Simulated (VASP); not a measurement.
A run of VASP 6.6.1 is set up as follows.

File INCAR:

```
SYSTEM = SnO
PREC     = Accurate       ! precision mode
ENCUT    = 520            ! plane-wave cutoff, eV
EDIFF    = 1E-6           ! SCF threshold, eV
ISMEAR   = 0              ! smearing method
SIGMA    = 0.05           ! smearing width, eV
LREAL    = .False.        ! projectors in reciprocal space
LASPH    = .True.         ! aspherical terms in the spheres
NELM     = 120            ! most SCF steps
ALGO     = Normal         ! electronic algorithm
ISIF     = 2              ! what is computed and relaxed
LWAVE    = .False.        ! write WAVECAR
LCHARG   = .False.        ! write CHGCAR
LDIPOL   = .True.       
IDIPOL   = 3            
DIPOL    = 0.5 0.5 0.401
GGA      = PE             ! functional
IVDW     = 12             ! dispersion correction
NBANDS   = 50             ! bands
GGA_COMPAT= .False.      
NELMDL   = -8
```

File KPOINTS:

```
regular mesh
0
Gamma
  7 8 1
  0 0 0
```

Contents of POSCAR:

```
SnO
1.0
    3.9397224397      0.0000000000      0.0000000000
    0.0000000000      3.3762906050      0.0000000000
    0.0000000000      0.0000000000     22.8268132960
Sn O
4 4
Direct
    0.1289478484      0.2500000000      0.3138154483
    0.6289478484      0.7500000000      0.1971365841
    0.1289478484     -0.1250000000      0.6057268317
    0.6289478484      0.3750000000      0.4890479675
    0.4310521516      0.7500000000      0.2846288212
   -0.0689478484      0.2500000000      0.2263232112
    0.4310521516      0.3750000000      0.5765402046
   -0.0689478484     -0.1250000000      0.5182345946
```

Potentials or basis: VASP PAW PBE potentials, release 64 (Sn_d, O).

Launch:

```console
$ cat potpaw_PBE.64/Sn_d/POTCAR potpaw_PBE.64/O/POTCAR > POTCAR
$ mpirun -np 1 vasp_std > vasp.out
```

**Question.** Estimate the dispersion energy per atom.

**Answer.** -0.167 eV.

**Question.** What does it give for the band gap on the k mesh?

**Answer.** 2.18 eV.

**Question.** What does it give for the largest force?

**Answer.** 0.175 eV/Å.

Forces on the atoms (eV/Å):
```
Sn  -0.023 -0.006  0.173
Sn  -0.027 -0.001 -0.071
Sn  -0.027  0.001  0.071
Sn  -0.023  0.006 -0.173
O    0.029 -0.003  0.027
O    0.021  0.003 -0.018
O    0.021 -0.003  0.018
O    0.029  0.003 -0.027
```

Caveat: the cell differs from its parent crystal (layers slid over each other); spin-orbit coupling is left out, which moves the levels of the heavy elements.

Cost: the PBE+D3(BJ) single point behind this (8 atoms in its input) took 14 min on one MPI rank of virtual AMD Turin. The host was shared, so the time is rough.
